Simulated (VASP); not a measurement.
SnP5:

```
CELL_PARAMETERS angstrom
0.00000 4.01005 4.01005
4.01005 0.00000 4.01005
4.01005 4.01005 0.00000
ATOMIC_POSITIONS crystal
Sn 0.00000 0.00000 0.00000
P 0.62475 0.12574 0.62475
P 0.25000 0.25000 0.25000
P 0.12574 0.62475 0.62475
P 0.62475 0.62475 0.62475
P 0.62475 0.62475 0.12574
```

The cell was generated, and may not be a known phase.

* Program: VASP 6.6.1
* Task: relaxation of cell and atoms
* Functional: PBE
* Potentials or basis: VASP PAW PBE potentials, release 64 (Sn_d, P)
* Cutoff: 500 eV
* k mesh: 4 × 4 × 4
* Occupations: gaussian, width 0.1 eV
* Spin: no spin polarisation

At the start: pressure -12.1 GPa; volume 21.49 Å³/atom.

Q: How do energy, volume and symmetry change on relaxing?

A: Over 13 steps the energy falls by 247.0 meV/atom and the volume is 18.00 Å³/atom (-16.3 %); space group F-43m (No. 216, to 0.1 Å) before and after.

The path:
| step | energy change (eV) | largest force (eV/Å) | pressure (GPa) | volume (Å³) |
| --- | --- | --- | --- | --- |
| 1 | 0.0000 | 0.0644 | -12.06 | 128.97 |
| 2 | -1.2814 | 0.3311 | 0.05 | 101.06 |
| 3 | -1.2814 | 0.3311 | 0.03 | 101.09 |
| 4 | -1.3037 | 0.3565 | 0.23 | 100.91 |
| 5 | -1.3563 | 0.2699 | 1.20 | 100.45 |
| 6 | -1.3762 | 0.1814 | 4.89 | 99.52 |
| 7 | -1.3851 | 0.1793 | 2.61 | 100.00 |
| 8 | -1.3901 | 0.0167 | 3.66 | 99.76 |
| 9 | -1.3962 | 0.0172 | 3.65 | 100.03 |
| 10 | -1.4108 | 0.0905 | 3.65 | 100.84 |
| 11 | -1.4208 | 0.3644 | 4.03 | 102.48 |
| 12 | -1.4470 | 0.2681 | 2.97 | 103.84 |
| 13 | -1.4823 | 0.0322 | 0.17 | 107.98 |

Final structure:
```
Sn P
1.0
     0.00000    3.77954    3.77954
     3.77954    0.00000    3.77954
     3.77954    3.77954    0.00000
Sn P
1 5
Cartesian
  0.0000 0.0000 0.0000
  2.9493 4.6097 2.9493
  1.8898 1.8898 1.8898
  4.6097 2.9493 2.9493
  4.6097 4.6097 4.6097
  2.9493 2.9493 4.6097
```

Caveat: the volume moved by over 15 % at a fixed basis, so the end points are rough; an odd number of electrons without spin polarisation forces a metal; a magnetic or distorted state may lie lower.

Run time: the PBE cell relaxation behind this (6 atoms in its input) took 7.8 min of wall time on one MPI rank of virtual AMD Turin. The command was `mpirun -np 1 vasp_std > vasp.out`. The host was shared with other jobs, which can slow a run.
